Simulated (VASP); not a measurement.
# SmH3 (Pm-3m) in VASP: notebook

The runs below take SmH3 through single point, relaxation of cell and atoms, with PBE.

Program: VASP 6.6.1. These are calculated values, not measurements. Logs are shortened: lines on timing, memory, paths and dates and some standing lists are left out, and cuts for length are marked.

## (1) The cell of the first run

Symmetry: Pm-3m, No. 221, cubic system. Conventional cell: a = 3.410 Å, b = 3.410 Å, c = 3.410 Å, α = 90.00°, β = 90.00°, γ = 90.00°. Sm (site symmetry m-3m) has 12 H at 2.41 Å within 3.2 Å. Within 3.2 Å of H (site symmetry 4/mmm) lie 4 Sm at 2.41 Å and 8 H at 2.41 Å.

The cell was built from a structure type or drawn by symmetry, and may not be a known phase.

## (2) Single point, PBE

File INCAR:

```
PREC     = Accurate       # precision mode
ENCUT    = 500            # plane-wave cutoff, eV
EDIFF    = 1E-6           # SCF threshold, eV
ISMEAR   = 0              # smearing method
SIGMA    = 0.1            # smearing width, eV
LREAL    = F              # projectors in reciprocal space
LASPH    = T              # aspherical terms in the spheres
NELM     = 200            # most SCF steps
ALGO     = Normal         # electronic algorithm
ISIF     = 2              # what is computed and relaxed
LWAVE    = F              # write WAVECAR
LCHARG   = T              # write CHGCAR
GGA      = PE             # functional
LELF     = T              # ELF
LVHAR    = T            
NBANDS   = 15             # bands
GGA_COMPAT= F            
LMAXMIX  = 6              # l up to which the mixer works
```

File KPOINTS:

```
regular mesh
0
Gamma
  4 4 4
```

File POSCAR:

```
SmH3
1.0
    3.4101725573      0.0000000000      0.0000000000
    0.0000000000      3.4101725573      0.0000000000
    0.0000000000      0.0000000000      3.4101725573
Sm H
1 3
Direct
    0.0000000000      0.0000000000      0.0000000000
    0.0000000000      0.5000000000      0.5000000000
    0.5000000000      0.0000000000      0.5000000000
    0.5000000000      0.5000000000      0.0000000000
```

Potentials or basis: VASP PAW PBE potentials, release 64 (Sm_3, H), 4f in core.

The run is started by

```console
> cat potpaw_PBE.64/Sm_3/POTCAR potpaw_PBE.64/H/POTCAR > POTCAR
> mpirun -np 1 vasp_std > vasp.out
```

OUTCAR:

```text
PREC = Accurate
   ENCUT = 500
   EDIFF = 1E-6
   ISMEAR = 0
   LREAL = F
   LASPH = T
   NELM = 200
   ISIF = 2
   GGA = PE

 ion  position               nearest neighbor table
   1  0.000  0.000  0.000-
   2  0.000  0.500  0.500-
   3  0.500  0.000  0.500-
   4  0.500  0.500  0.000-

  LATTYP: Found a simple cubic cell.
 ALAT       =     3.4101725573

  Lattice vectors:

 A1 = (   3.4101725573,   0.0000000000,   0.0000000000)
 A2 = (   0.0000000000,   3.4101725573,   0.0000000000)
 A3 = (   0.0000000000,   0.0000000000,   3.4101725573)

Analysis of symmetry for initial positions (statically):
=====================================================================
 Subroutine PRICEL returns:
 Original cell was already a primitive cell.

 Routine SETGRP: Setting up the symmetry group for a
 simple cubic supercell.

 Subroutine GETGRP returns: Found 48 space group operations
 (whereof 48 operations were pure point group operations)
 out of a pool of 48 trial point group operations.

The static configuration has the point symmetry O_h .

Analysis of symmetry for dynamics (positions and initial velocities):
=====================================================================
 Subroutine PRICEL returns:
 Original cell was already a primitive cell.

 Routine SETGRP: Setting up the symmetry group for a
 simple cubic supercell.

 Subroutine GETGRP returns: Found 48 space group operations
 (whereof 48 operations were pure point group operations)
 out of a pool of 48 trial point group operations.

The dynamic configuration has the point symmetry O_h .

 Subroutine INISYM returns: Found 48 space group operations
 (whereof 48 operations are pure point group operations),
 and found     1 'primitive' translations

----------------------------------------------------------------------------------------

                                     Primitive cell

  volume of cell :      39.6578

  direct lattice vectors                    reciprocal lattice vectors
     3.410172557  0.000000000  0.000000000     0.293240293  0.000000000  0.000000000
     0.000000000  3.410172557  0.000000000     0.000000000  0.293240293  0.000000000
     0.000000000  0.000000000  3.410172557     0.000000000  0.000000000  0.293240293

  length of vectors
     3.410172557  3.410172557  3.410172557     0.293240293  0.293240293  0.293240293

  position of ions in fractional coordinates (direct lattice)
     0.000000000  0.000000000  0.000000000
     0.000000000  0.500000000  0.500000000
     0.500000000  0.000000000  0.500000000
     0.500000000  0.500000000  0.000000000

  ion indices of the primitive-cell ions
   primitive index   ion index
                 1           1
                 2           2
                 3           3
                 4           4

----------------------------------------------------------------------------------------

 KPOINTS: regular mesh

Automatic generation of k-mesh.
 Grid dimensions read from file:
 generate k-points for:    4    4    4

 Generating k-lattice:

  Cartesian coordinates                     Fractional coordinates (reciprocal lattice)
     0.073310073  0.000000000  0.000000000     0.250000000  0.000000000  0.000000000
     0.000000000  0.073310073  0.000000000     0.000000000  0.250000000  0.000000000
     0.000000000  0.000000000  0.073310073     0.000000000  0.000000000  0.250000000

  Length of vectors
     0.073310073  0.073310073  0.073310073

  Shift w.r.t. Gamma in fractional coordinates (k-lattice)
     0.000000000  0.000000000  0.000000000

 Subroutine IBZKPT returns following result:
 ===========================================

 Found     10 irreducible k-points:

 Following reciprocal coordinates:
            Coordinates               Weight
  0.000000  0.000000  0.000000      1.000000
  0.250000  0.000000  0.000000      6.000000
  0.500000  0.000000  0.000000      3.000000
  0.250000  0.250000  0.000000     12.000000
  0.500000  0.250000  0.000000     12.000000
  0.500000  0.500000  0.000000      3.000000
  0.250000  0.250000  0.250000      8.000000
  0.500000  0.250000  0.250000     12.000000
  0.500000  0.500000  0.250000      6.000000
  0.500000  0.500000  0.500000      1.000000
   k-points           NKPTS =     10   k-points in BZ     NKDIM =     10   number of bands    NBANDS=     15
   number of dos      NEDOS =    301   number of ions     NIONS =      4
   total plane-waves  NPLWV =  21952
   dimension x,y,z NGX =    28 NGY =   28 NGZ =   28
   dimension x,y,z NGXF=    56 NGYF=   56 NGZF=   56
   ions per type =               1   3
   NGX,Y,Z   is equivalent  to a cutoff of  13.65, 13.65, 13.65 a.u.
   NGXF,Y,Z  is equivalent  to a cutoff of  27.30, 27.30, 27.30 a.u.
 SYSTEM =  unknown system
   PREC   = accura    normal or accurate (medium, high low for compatibility)
   ISTART =      0    job   : 0-new  1-cont  2-samecut
   ICHARG =      2    charge: 1-file 2-atom 10-const
   ISPIN  =      1    spin polarized calculation?
   LNONCOLLINEAR =      F non collinear calculations
   LSORBIT =      F    spin-orbit coupling
   LASPH  =      T    aspherical Exc in radial PAW
   ENCUT  =  500.0 eV  36.75 Ry    6.06 a.u.   6.22  6.22  6.22*2*pi/ulx,y,z
   NELM   =    200;   NELMIN=  2; NELMDL= -5     # of ELM steps
   EDIFF  = 0.1E-05   stopping-criterion for ELM
   LREAL  =      F    real-space projection
[... 7 lines left out ...]
   TEBEG  =    0.0;   TEEND  =   0.0 temperature during run
   PSTRESS=    0.0 pullay stress
   NELECT =      14.0000    total number of electrons
   NUPDOWN=      -1.0000    fix difference up-down
   EMIN   =  10.00;   EMAX   =-10.00  energy-range for DOS
   EFERMI =   0.00;   METHOD = LEGACY
   ISMEAR =     0;   SIGMA  =   0.10  broadening in eV -4-tet -1-fermi 0-gaus
   EFERMI_NEDOS =   21; number of points for ismear=-14 and -15
   IALGO  =     38    algorithm
   IMIX   =      4    mixing-type and parameters
     AMIX     =   0.40;   BMIX     =  1.00
     AMIX_MAG =   1.60;   BMIX_MAG =  1.00
  volume/ion in A,a.u.               =       9.91        66.91
  Fermi-wavevector in a.u.,A,eV,Ry     =   1.157021  2.186452 18.214079  1.338697
  Thomas-Fermi vector in A             =   2.293636
   LORBIT       =      0    0 simple, 1 ext, 2 COOP (PROOUT), +10 PAW based schemes
   GGA     = PE    functional components
   LHFCALC =     F    Hartree Fock is set to
   AEXX    =    0.0000 exact exchange contribution
   IVDW    =     0    specifies the selected vdW correction
   LEPSILON=     F    determine dielectric tensor
   LRPA    =     F    only Hartree local field effects (RPA)
 non-spin polarized calculation
 Gauss-broadening in eV      SIGMA  =   0.10
  energy-cutoff  :      500.00
  volume of cell :       39.66
 maximum number of plane-waves:      1024
 NGX is ok and might be reduce to    28
   NGX = 13   NGY = 13   NGZ = 13

 number of electron      14.0000000 magnetization

 Free energy of the ion-electron system (eV)
  ---------------------------------------------------
  ext. energy  EPLUGINS =         0.00000000
  ---------------------------------------------------
  free energy    TOTEN  =       -16.24435119 eV

  energy without entropy =      -16.23951748  energy(sigma->0) =      -16.24193434

 E-fermi :   2.5561     XC(G=0): -10.2261

 val. band max:        2.5147293984   @ k =   0.5000   0.5000   0.0000
 cond. band min:       2.6056053256   @ k =   0.5000   0.0000   0.0000
 fundamental gap:      0.0908759273
 Fermi energy:         2.5561432839

 k-point     1 :       0.0000    0.0000    0.0000
  band No.  band energies     occupation
      1     -38.4251      2.00000
      2     -17.4542      2.00000
      3     -17.4542      2.00000
      4     -17.4542      2.00000
      5      -5.1964      2.00000
      6      -0.3052      2.00000
      7      -0.3052      2.00000
      8       8.1048      0.00000
      9       8.1048      0.00000
     10       8.1048      0.00000
     11       8.4299      0.00000
     12       8.4299      0.00000
     13      11.1924      0.00000
     14      11.1924      0.00000
     15      11.1924      0.00000

 k-point     2 :       0.2500    0.0000    0.0000
  band No.  band energies     occupation
      1     -38.3906      2.00000
      2     -17.9484      2.00000
      3     -17.4128      2.00000
      4     -17.4128      2.00000
      5      -4.1595      2.00000
      6      -0.2731      2.00000
      7       0.4456      2.00000
      8       5.9802      0.00000
      9       6.1206      0.00000
     10       6.1206      0.00000
     11       8.1046      0.00000
     12       8.2603      0.00000
     13      11.0785      0.00000
     14      13.3768      0.00000
     15      13.3768      0.00000

 k-point     3 :       0.5000    0.0000    0.0000
  band No.  band energies     occupation
      1     -38.3558      2.00000
      2     -18.3938      2.00000
      3     -17.3709      2.00000
      4     -17.3709      2.00000
      5      -2.3145      2.00000
      6      -1.5795      2.00000
      7       2.6056      0.48424
      8       2.6825      0.07385
      9       4.9915      0.00000
     10       4.9915      0.00000
     11       8.4253      0.00000
     12       9.9037      0.00000
     13      12.1887      0.00000
     14      14.1662      0.00000
     15      14.9541      0.00000
[... 91 lines left out ...]
 k-point     9 :       0.5000    0.5000    0.2500
  band No.  band energies     occupation
      1     -38.2582      2.00000
      2     -18.1454      2.00000
      3     -18.1454      2.00000
      4     -17.6937      2.00000
      5      -2.2483      2.00000
      6      -0.8797      2.00000
      7      -0.8797      2.00000
      8       4.8061      0.00000
      9       7.6946      0.00000
     10       7.6946      0.00000
     11       8.7259      0.00000
     12       9.9937      0.00000
     13      11.9611      0.00000
     14      12.7490      0.00000
     15      13.3572      0.00000

 k-point    10 :       0.5000    0.5000    0.5000
  band No.  band energies     occupation
      1     -38.2265      2.00000
      2     -18.0660      2.00000
      3     -18.0660      2.00000
      4     -18.0660      2.00000
      5      -1.8448      2.00000
      6      -1.8448      2.00000
      7      -1.8448      2.00000
      8       6.8425      0.00000
      9       9.9739      0.00000
     10       9.9739      0.00000
     11       9.9739      0.00000
     12      10.1405      0.00000
     13      10.1405      0.00000
     14      12.0480      0.00000
     15      12.0480      0.00000

------------------------ aborting loop because EDIFF is reached ----------------------------------------

  FORCE on cell =-STRESS in cart. coord.  units (eV):
  Direction    XX          YY          ZZ          XY          YZ          ZX
  --------------------------------------------------------------------------------------
  -------------------------------------------------------------------------------------
  Total        0.0071029      0.0071029      0.0071029      0.0000000      0.0000000      0.0000000
  in kB        0.2869568      0.2869568      0.2869568      0.0000000      0.0000000      0.0000000
  external PRESSURE =       0.2869568 kB  Pullay stress =       0.0000000 kB

 VOLUME and BASIS-vectors are now :
 -----------------------------------------------------------------------------
  energy-cutoff  :      500.00
  volume of cell :       39.66
      direct lattice vectors                 reciprocal lattice vectors
     3.410172557  0.000000000  0.000000000     0.293240293  0.000000000  0.000000000
     0.000000000  3.410172557  0.000000000     0.000000000  0.293240293  0.000000000
     0.000000000  0.000000000  3.410172557     0.000000000  0.000000000  0.293240293

 POSITION                                       TOTAL-FORCE (eV/Angst)
 -----------------------------------------------------------------------------------
      0.00000      0.00000      0.00000         0.000000      0.000000      0.000000
      0.00000      1.70509      1.70509         0.000000      0.000000      0.000000
      1.70509      0.00000      1.70509         0.000000      0.000000      0.000000
      1.70509      1.70509      0.00000         0.000000      0.000000      0.000000
 -----------------------------------------------------------------------------------
    total drift:                                0.000000     -0.000000     -0.000000

  FREE ENERGIE OF THE ION-ELECTRON SYSTEM (eV)
  ---------------------------------------------------
  free  energy   TOTEN  =       -16.2443511922 eV

  energy  without entropy=      -16.2395174789  energy(sigma->0) =      -16.24193434
```

Wall time 5.4 s (1 thread of AMD EPYC 9R45 (Zen 5), shared host); peak memory 0.13 GiB.

Results:

```yaml
Free_energy: -16.2444 eV
Pressure: 0.0 GPa
Band_gap_on_the_k_mesh: zero (bands 7 and 8 overlap by 0.09 eV)
```

Caveat: the k points lie up to 0.46 Å⁻¹ apart; spin-orbit coupling is left out, which moves the levels of the heavy elements; the 4f electrons are frozen in the core, so they carry no moment and show no levels. Spin polarisation is off, so any magnetic state and its effect on volume and gap are missing.

## (3) Single point, PBE

This run uses another cell than the first one, of 13.23 Å³/atom.

File INCAR:

```
PREC = Accurate
ENCUT = 500
EDIFF = 1E-6
ISMEAR = 0
SIGMA = 0.1
LREAL = False
LASPH = True
NELM = 200
ALGO = Normal
ISIF = 2
LWAVE = False
LCHARG = False
GGA = PE
NBANDS = 15
GGA_COMPAT = False
LMAXMIX = 6
```

KPOINTS is that of step 2.

File POSCAR:

```
SmH3
1.0
    3.7547954100      0.0000000000      0.0000000000
    0.0000000000      3.7547954100      0.0000000000
    0.0000000000      0.0000000000      3.7547954100
Sm H
1 3
Direct
    0.0000000000      0.0000000000      0.0000000000
    0.0000000000      0.5000000000      0.5000000000
    0.5000000000      0.0000000000      0.5000000000
    0.5000000000      0.5000000000      0.0000000000
```

Potentials or basis: VASP PAW PBE potentials, release 64 (Sm_3, H), 4f in core.

The run is started by

```console
> cat potpaw_PBE.64/Sm_3/POTCAR potpaw_PBE.64/H/POTCAR > POTCAR
> mpirun -np 1 vasp_std > vasp.out
```

It took 5.5 s on 1 thread of AMD EPYC 9R45 (Zen 5), shared host; peak memory 0.13 GiB.

Results (log left out):

```yaml
Free_energy: -15.5629 eV
Pressure: -13.5 GPa
Band_gap_on_the_k_mesh: zero (bands 7 and 8 overlap by 0.12 eV)
```

Levels at points of the mesh, in eV from the Fermi level:
```csv
k point,band 4,band 5,band 6,band 7,band 8,band 9,band 10,band 11
"(0.00, 0.00, 0.00)",-20.91,-6.50,-2.15,-2.15,4.09,4.09,4.09,4.41
"(0.50, 0.00, 0.00)",-20.89,-4.12,-3.82,0.06,0.27,2.09,2.09,4.28
"(0.50, 0.50, 0.00)",-20.86,-3.87,-2.07,-2.07,-0.06,2.50,2.50,5.22
"(0.50, 0.50, 0.50)",-21.16,-3.36,-3.36,-3.36,4.60,5.31,5.31,5.31
```

Caveat: the k points lie up to 0.42 Å⁻¹ apart; spin-orbit coupling is left out, which moves the levels of the heavy elements; the 4f electrons are frozen in the core, so they carry no moment and show no levels. Spin polarisation is off, so any magnetic state and its effect on volume and gap are missing.

(Continued in part 2 of 2.)
